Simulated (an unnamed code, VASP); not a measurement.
## Ca in VASP and in the unnamed code

```
Ca
1.0
     3.82157    0.00000    0.00000
    -1.91079    3.30958    0.00000
     0.00000    0.00000   12.62027
Ca
4
Direct
  0.00000 0.00000 0.01099
  0.33333 0.66667 0.25000
  0.00000 0.00000 0.48901
  0.66667 0.33333 0.75000
```

Alike in both runs: task single point; functional PBE; k mesh 12 × 12 × 4; occupations gaussian, width 0.1 eV; no spin polarisation.

|  | VASP | unnamed code |
| --- | --- | --- |
| version | VASP 6.6.1 | unnamed code |
| potentials or method | VASP PAW PBE potentials, release 64 (Ca_sv) | scalar-relativistic, plane waves, PAW |
| plane-wave cutoff (eV) | 520 | 420 |
| valence electrons in the cell | 40 | 40 |

```tsv
	VASP	unnamed code	unnamed code less VASP
gap on the k mesh at the Fermi level (eV)	none	none	-
pressure (GPa)	1.2	1.2	-0.02
rms of the force components (eV/Å)	0.128	0.127	-0.0005
```

Atom by atom the forces differ by 0.000 eV/Å (rms over components). A gap of «none» marks a metal or a gap that the smearing closes. With one functional, cell and mesh, what is left measures potentials, basis and numerics.
